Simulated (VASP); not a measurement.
Set up this calculation in VASP 6.6.1, as the native input.

- Task: single point
- Functional: PBE
- Potentials or basis: VASP PAW PBE potentials, release 64 (Na_pv)
- Cutoff: 500 eV
- k mesh: 4 × 6 × 4
- Occupations: gaussian, width 0.1 eV
- Spin: no spin polarisation
- Dipole correction: no
- Further INCAR settings: ALGO = Normal; EDIFF = 1e-06; NBANDS = 10; ISYM = 0

The structure of Na lies in POSCAR:

```
Na
1.0
   -2.1040267987      2.1040267987      2.1040267987
    2.1040267987     -2.1040267987      2.1040267987
    2.1040267987      2.1040267987     -2.1040267987
Na
1
Direct
    0.0000000000      0.0000000000      0.0000000000
```

These files were run (other wordings do the same):

INCAR

```
SYSTEM = Na
ALGO = Normal ; EDIFF = 1E-6
ENCUT = 500 ; GGA = PE
GGA_COMPAT = .False. ; ISIF = 2
ISMEAR = 0 ; ISYM = 0
LASPH = .True. ; LCHARG = .False.
LREAL = .False. ; LWAVE = .False.
NBANDS = 10 ; NELM = 120
PREC = Accurate ; SIGMA = 0.1
```

KPOINTS

```
k-points
0
Gamma
  4 6 4
  0 0 0
```

Potentials or basis: VASP PAW PBE potentials, release 64 (Na_pv).

Run with:

```bash
$ cat potpaw_PBE.64/Na_pv/POTCAR > POTCAR
$ mpirun -np 1 vasp_std > vasp.out
```

Results of the run:

The pressure is 0.0 GPa and the band gap on the k mesh is zero (an odd number of electrons rules out a gap without spin polarisation).

Caveat: the k points lie up to 0.47 Å⁻¹ apart, too coarse for converged energies and pressures of a metal.

It took 8.6 s on 1 thread of Intel Xeon 8481C (shared host), peak memory 0.15 GiB.
